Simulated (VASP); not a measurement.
# Te2I3 (R32) in VASP: a series of runs

Runs on Te2I3. Level: PBE. Tasks: single point, relaxation of cell and atoms.

Program: VASP 6.6.1. These are calculated values, not measurements. Logs are shortened: lines on timing, memory, paths and dates and some standing lists are left out, and cuts for length are marked.

**1. The cell of the first run**

The structure is trigonal, space group R32 (No. 155). Conventional cell: a = 8.081 Å, b = 8.081 Å, c = 14.541 Å, α = 90.00°, β = 90.00°, γ = 120.00°. Te (site symmetry 3) has 3 I at 3.02 Å within 4.0 Å. I (site symmetry 2) has 2 Te at 3.02 Å and 2 I at 3.67 Å within 4.0 Å.

The cell was generated, and may not be a known phase.

**2. Single point, PBE**

INCAR reads:

```
SYSTEM = Te2I3
PREC = Accurate ; ENCUT = 520
EDIFF = 1E-6 ; ISMEAR = 0
SIGMA = 0.1 ; LREAL = .False.
LASPH = .True. ; NELM = 80
ALGO = Normal ; ISIF = 2
LWAVE = .False. ; LCHARG = .False.
GGA = PE ; NBANDS = 24
```

KPOINTS reads:

```
regular mesh
0
Gamma
  6 6 6
  0 0 0
```

POSCAR reads:

```
Te2I3
1.0
    4.0404631931      2.3327625122      4.8470854887
   -4.0404631931      2.3327625122      4.8470854887
    0.0000000000     -4.6655250244      4.8470854886
Te I
2 3
Direct
    0.3312127197      0.3312127197      0.3312127197
    0.6687872803      0.6687872803      0.6687872803
    0.2623407089      0.7376592911      0.0000000000
    0.0000000000      0.2623407089      0.7376592911
    0.7376592911      0.0000000000      0.2623407089
```

Potentials or basis: VASP PAW PBE potentials, release 64 (Te, I).

Started as:

```bash
cat potpaw_PBE.64/Te/POTCAR potpaw_PBE.64/I/POTCAR > POTCAR
mpirun -np 1 vasp_std > vasp.out
```

OUTCAR:

```text
SYSTEM = Te2I3
   PREC = Accurate
   ENCUT = 520
   EDIFF = 1E-6
   ISMEAR = 0
   LREAL = .False.
   LASPH = .True.
   NELM = 80
   ISIF = 2
   GGA = PE

 ion  position               nearest neighbor table
   1  0.331  0.331  0.331-   5 3.02   3 3.02   4 3.02
   2  0.669  0.669  0.669-   4 3.02   3 3.02   5 3.02
   3  0.262  0.738  0.000-   1 3.02   2 3.02
   4  0.000  0.262  0.738-   2 3.02   1 3.02
   5  0.738  0.000  0.262-   1 3.02   2 3.02

  LATTYP: Found a trigonal (rhomboedric) cell.
 ALAT       =     6.7276564633
 COS(alpha) =     0.2786190129

  Lattice vectors:

 A1 = (   4.0404631931,   2.3327625122,   4.8470854887)
 A2 = (  -4.0404631931,   2.3327625122,   4.8470854887)
 A3 = (   0.0000000000,  -4.6655250244,   4.8470854886)

Analysis of symmetry for initial positions (statically):
=====================================================================
 Subroutine PRICEL returns:
 Original cell was already a primitive cell.

 Routine SETGRP: Setting up the symmetry group for a
 trigonal (rhombohedral) supercell.

 Subroutine GETGRP returns: Found  6 space group operations
 (whereof  6 operations were pure point group operations)
 out of a pool of 12 trial point group operations.

The static configuration has the point symmetry D_3 .

Analysis of symmetry for dynamics (positions and initial velocities):
=====================================================================
 Subroutine PRICEL returns:
 Original cell was already a primitive cell.

 Routine SETGRP: Setting up the symmetry group for a
 trigonal (rhombohedral) supercell.

 Subroutine GETGRP returns: Found  6 space group operations
 (whereof  6 operations were pure point group operations)
 out of a pool of 12 trial point group operations.

The dynamic configuration has the point symmetry D_3 .

 Subroutine INISYM returns: Found  6 space group operations
 (whereof  6 operations are pure point group operations),
 and found     1 'primitive' translations

----------------------------------------------------------------------------------------

                                     Primitive cell

  volume of cell :     274.1155
[... 90 lines left out ...]
   LNONCOLLINEAR =      F non collinear calculations
   LSORBIT =      F    spin-orbit coupling
   LASPH  =      T    aspherical Exc in radial PAW
   ENCUT  =  520.0 eV  38.22 Ry    6.18 a.u.  12.51 12.51 12.51*2*pi/ulx,y,z
   NELM   =     80;   NELMIN=  2; NELMDL= -5     # of ELM steps
   EDIFF  = 0.1E-05   stopping-criterion for ELM
   LREAL  =      F    real-space projection
   EDIFFG = 0.1E-04   stopping-criterion for IOM
   NSW    =      0    number of steps for IOM
   IBRION =     -1    ionic relax: 0-MD 1-quasi-New 2-CG
   NFREE  =      0    steps in history (QN), initial steepest desc. (CG)
   ISIF   =      2    stress and relaxation
   ISYM   =      2    0-nonsym 1-usesym 2-fastsym
   POTIM  = 0.5000    time-step for ionic-motion
   TEBEG  =    0.0;   TEEND  =   0.0 temperature during run
   PSTRESS=    0.0 pullay stress
   NELECT =      33.0000    total number of electrons
   NUPDOWN=      -1.0000    fix difference up-down
   EMIN   =  10.00;   EMAX   =-10.00  energy-range for DOS
   EFERMI =   0.00;   METHOD = LEGACY
   ISMEAR =     0;   SIGMA  =   0.10  broadening in eV -4-tet -1-fermi 0-gaus
   EFERMI_NEDOS =   21; number of points for ismear=-14 and -15
   IALGO  =     38    algorithm
   IMIX   =      4    mixing-type and parameters
     AMIX     =   0.40;   BMIX     =  1.00
     AMIX_MAG =   1.60;   BMIX_MAG =  1.00
  volume/ion in A,a.u.               =      54.82       369.96
  Fermi-wavevector in a.u.,A,eV,Ry     =   0.808354  1.527568  8.890540  0.653436
  Thomas-Fermi vector in A             =   1.917144
   LORBIT       =      0    0 simple, 1 ext, 2 COOP (PROOUT), +10 PAW based schemes
   GGA     = PE    functional components
   LHFCALC =     F    Hartree Fock is set to
   AEXX    =    0.0000 exact exchange contribution
   IVDW    =     0    specifies the selected vdW correction
   LEPSILON=     F    determine dielectric tensor
   LRPA    =     F    only Hartree local field effects (RPA)
 non-spin polarized calculation
 Gauss-broadening in eV      SIGMA  =   0.10
  energy-cutoff  :      520.00
  volume of cell :      274.12
 maximum number of plane-waves:      7407
   NGX = 25   NGY = 25   NGZ = 25

 number of electron      33.0000003 magnetization

 Free energy of the ion-electron system (eV)
  ---------------------------------------------------
  ext. energy  EPLUGINS =         0.00000000
  ---------------------------------------------------
  free energy    TOTEN  =        -9.32366509 eV

  energy without entropy =       -9.29731124  energy(sigma->0) =       -9.31048816

 E-fermi :   1.3640     XC(G=0):  -6.7891

 val. band max:        1.3192206372   @ k =   0.5000   0.0000   0.0000
 cond. band min:       1.3933887936   @ k =  -0.1667   0.1667   0.0000
 fundamental gap:      0.0741681564
 Fermi energy:         1.3640276358

 k-point     1 :       0.0000    0.0000    0.0000
  band No.  band energies     occupation
      1     -12.0745      2.00000
      2     -11.2740      2.00000
      3     -11.2740      2.00000
      4      -9.3038      2.00000
      5      -8.6409      2.00000
      6      -3.3475      2.00000
[... 637 lines left out ...]
     23       7.0856      0.00000
     24       7.3009      0.00000

 [... further k-points ...]

------------------------ aborting loop because EDIFF is reached ----------------------------------------

  FORCE on cell =-STRESS in cart. coord.  units (eV):
  Direction    XX          YY          ZZ          XY          YZ          ZX
  --------------------------------------------------------------------------------------
  -------------------------------------------------------------------------------------
  Total       -0.0723309     -0.0723309      0.0498008      0.0000000     -0.0000000      0.0000000
  in kB       -0.4227667     -0.4227667      0.2910804      0.0000000     -0.0000000      0.0000000
  external PRESSURE =      -0.1848177 kB  Pullay stress =       0.0000000 kB

 VOLUME and BASIS-vectors are now :
 -----------------------------------------------------------------------------
  energy-cutoff  :      520.00
  volume of cell :      274.12
      direct lattice vectors                 reciprocal lattice vectors
     4.040463193  2.332762512  4.847085489     0.123748188  0.071446050  0.068769848
    -4.040463193  2.332762512  4.847085489    -0.123748188  0.071446050  0.068769848
     0.000000000 -4.665525024  4.847085489     0.000000000 -0.142892100  0.068769848

 POSITION                                       TOTAL-FORCE (eV/Angst)
 -----------------------------------------------------------------------------------
      0.00000      0.00000      4.81625        -0.000000      0.000000      0.000235
      0.00000      0.00000      9.72501        -0.000000      0.000000     -0.000235
     -1.92051      2.33276      4.84709         0.010011      0.000000     -0.000000
     -1.05998     -2.82959      4.84709        -0.005006      0.008670      0.000000
      2.98049      0.49683      4.84709        -0.005006     -0.008670     -0.000000
 -----------------------------------------------------------------------------------
    total drift:                               -0.000000      0.000000     -0.000000

  FREE ENERGIE OF THE ION-ELECTRON SYSTEM (eV)
  ---------------------------------------------------
  free  energy   TOTEN  =        -9.3236650873 eV

  energy  without entropy=       -9.2973112361  energy(sigma->0) =       -9.31048816
```

stdout:

```text
POSCAR found type information on POSCAR TeI
 POSCAR found :  2 types and       5 ions
 scaLAPACK will be used
 LDA part: xc-table for (Slater+PW92), standard interpolation
 POSCAR, INCAR and KPOINTS ok, starting setup
 FFT: planning ... GRIDC
 FFT: planning ... GRID_SOFT
 FFT: planning ... GRID
 WAVECAR not read
 entering main loop
```

It took 94 s on 1 thread of AMD EPYC 9R45 (Zen 5), shared host; peak memory 0.42 GiB.

Results:

| Quantity | Value |
| --- | --- |
| Free energy | -9.3237 eV |
| Pressure | 0.0 GPa |
| Largest force | 0.010 eV/Å |
| Band gap on the k mesh | zero (an odd number of electrons rules out a gap without spin polarisation) |

Forces on the atoms (eV/Å):
```
Te   0.000  0.000  0.000
Te   0.000  0.000  0.000
I    0.010  0.000  0.000
I   -0.005  0.009  0.000
I   -0.005 -0.009  0.000
```

Caveat: spin-orbit coupling is left out, which moves the levels of the heavy elements; an odd number of electrons without spin polarisation forces a metal; a magnetic or distorted state may lie lower.

**3. Relaxation of cell and atoms, PBE**

This run uses another cell than the first one, of 52.06 Å³/atom.

INCAR reads:

```
SYSTEM = Te2I3
ALGO     = Normal         ! electronic algorithm
EDIFF    = 1E-6           ! SCF threshold, eV
EDIFFG   = -0.01          ! ionic threshold
ENCUT    = 600            ! plane-wave cutoff, eV
GGA      = PE             ! functional
IBRION   = 2              ! ionic algorithm
ISIF     = 3              ! what is computed and relaxed
ISMEAR   = 0              ! smearing method
LASPH    = .True.         ! aspherical terms in the spheres
LCHARG   = .False.        ! write CHGCAR
LREAL    = .False.        ! projectors in reciprocal space
LWAVE    = .False.        ! write WAVECAR
NELM     = 80             ! most SCF steps
NSW      = 100            ! ionic steps
PREC     = Accurate       ! precision mode
SIGMA    = 0.1            ! smearing width, eV
```

KPOINTS reads:

```
k-points
0
Gamma
  6 6 6
  0 0 0
```

POSCAR reads:

```
Te2I3
1.0
    4.1242031070      2.3811097740      4.4176791215
   -4.1242031070      2.3811097740      4.4176791215
    0.0000000000     -4.7622195481      4.4176791215
Te I
2 3
Direct
    0.3285016344      0.3285016344      0.3285016344
    0.6714983656      0.6714983656      0.6714983656
    0.2760181639      0.7239818361      0.0000000000
    0.0000000000      0.2760181639      0.7239818361
    0.7239818361      0.0000000000      0.2760181639
```

Potentials or basis: VASP PAW PBE potentials, release 64 (Te, I).

Started as:

```bash
cat potpaw_PBE.64/Te/POTCAR potpaw_PBE.64/I/POTCAR > POTCAR
mpirun -np 1 vasp_std > vasp.out
```

Run time: 14 min. Hardware: 1 thread of AMD EPYC 9R45 (Zen 5), shared host; peak memory 0.52 GiB.

The run converged. Its results:

```
Free energy                           : -9.3237 eV
Relaxed volume                        : 55.65 Å³/atom
Relaxed cell                          : a = 6.780 Å, b = 6.780 Å, c = 6.780 Å, α = 73.18°, β = 73.18°, γ = 73.18°
Space group after relaxing (to 0.1 Å) : R32 (No. 155)
Energy gained by relaxing             : 7.0 meV/atom
Ionic steps                           : 15
Pressure after relaxing               : 0.0 GPa
Largest force after relaxing          : 0.007 eV/Å
Band gap on the k mesh                : zero (an odd number of electrons rules out a gap without spin polarisation)
```

Forces in eV/Å, atoms in the order of the input:
```
Te   0.000  0.000  0.006
Te   0.000  0.000 -0.006
I   -0.007  0.000  0.000
I    0.004 -0.006  0.000
I    0.004  0.006  0.000
```

The path:
```csv
step,energy change (eV),largest force (eV/Å),pressure (GPa),volume (Å³)
1,0.0000,0.0485,-0.04,260.29
2,-0.0023,0.0801,0.08,259.86
3,-0.0034,0.1233,0.23,259.28
4,-0.0047,0.1212,0.22,259.64
5,-0.0081,0.1163,0.20,260.74
6,-0.0143,0.1052,0.17,262.92
7,-0.0242,0.0803,0.11,267.22
8,-0.0341,0.0181,0.03,275.56
9,-0.0345,0.0175,0.02,277.48
10,-0.0345,0.0173,0.02,277.13
11,-0.0344,0.0170,-0.04,277.56
12,-0.0345,0.0171,0.00,277.31
13,-0.0346,0.0160,0.00,277.40
14,-0.0347,0.0126,0.00,277.68
15,-0.0349,0.0075,0.01,278.24
```

Final structure:
```cif
data_structure
_symmetry_space_group_name_H-M 'P 1'
_symmetry_Int_Tables_number 1
_cell_length_a 6.7798
_cell_length_b 6.7798
_cell_length_c 6.7798
_cell_angle_alpha 73.175
_cell_angle_beta 73.175
_cell_angle_gamma 73.175
_cell_volume 278.24
loop_
_atom_site_label
_atom_site_type_symbol
_atom_site_fract_x
_atom_site_fract_y
_atom_site_fract_z
_atom_site_occupancy
Te1 Te 0.33096 0.33096 0.33096 1
Te2 Te 0.66904 0.66904 0.66904 1
I1 I 0.26301 0.73699 0.00000 1
I2 I 0.00000 0.26301 0.73699 1
I3 I 0.73699 0.00000 0.26301 1
```

Levels at points of the mesh, in eV from the Fermi level:
```csv
k point,band 12,band 13,band 14,band 15,band 16,band 17,band 18,band 19,band 20
"(0.00, 0.00, 0.00)",-2.04,-2.04,-1.18,-0.97,-0.26,0.37,0.37,1.33,1.33
"(0.50, 0.00, 0.00)",-2.31,-2.31,-1.22,-0.78,-0.14,-0.05,0.47,1.14,1.72
"(0.50, 0.50, 0.00)",-2.46,-1.83,-1.21,-0.34,-0.34,-0.07,0.50,1.12,1.73
"(0.50, 0.50, 0.50)",-1.82,-1.82,-1.19,-0.66,-0.16,0.42,0.42,1.31,1.31
```

Caveat: spin-orbit coupling is left out, which moves the levels of the heavy elements; an odd number of electrons without spin polarisation forces a metal; a magnetic or distorted state may lie lower.

The gap in the log of VASP goes by the Fermi energy; the results here count the filled bands.